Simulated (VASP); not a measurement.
Wanted: the native input for a VASP 6.6.1 run.

```
Task                   : single point
Functional             : PBE
Potentials or basis    : VASP PAW PBE potentials, release 64 (Re)
Cutoff                 : 600 eV
k mesh                 : 4 × 4 × 4
Occupations            : fermi-dirac, width 0.05 eV
Spin                   : no spin polarisation
Dipole correction      : no
Further INCAR settings : ALGO = Normal; EDIFF = 1e-06; NBANDS = 10
```

The structure of Re lies in POSCAR:

```
Re
1.0
   -1.5570899009      1.5570899009      1.5570899009
    1.5570899009     -1.5570899009      1.5570899009
    1.5570899009      1.5570899009     -1.5570899009
Re
1
Direct
    0.0000000000      0.0000000000      0.0000000000
```

This isn't the form of Re at room conditions, which is hcp.

These files were run (other wordings do the same):

INCAR

```
PREC = Accurate ; ENCUT = 600
EDIFF = 1E-6 ; ISMEAR = -1
SIGMA = 0.05 ; LREAL = F
LASPH = T ; NELM = 120
ALGO = Normal ; ISIF = 2
LWAVE = F ; LCHARG = F
GGA = PE ; NBANDS = 10
GGA_COMPAT = F
```

KPOINTS

```
regular mesh
0
Gamma
  4 4 4
```

Potentials or basis: VASP PAW PBE potentials, release 64 (Re).

Launch:

```sh
$ cat potpaw_PBE.64/Re/POTCAR > POTCAR
$ mpirun -np 1 vasp_std > vasp.out
```

It gave:

| Item | Value |
| --- | --- |
| Pressure | 4.9 GPa |
| Band gap on the k mesh | zero (an odd number of electrons rules out a gap without spin polarisation) |

Caveat: the k points lie up to 0.71 Å⁻¹ apart, too coarse for converged energies and pressures of a metal; spin-orbit coupling is left out, which moves the levels of the heavy elements.

It took 3.2 s on 1 thread of Intel Xeon 8481C, with other jobs on the host, peak memory 0.14 GiB.
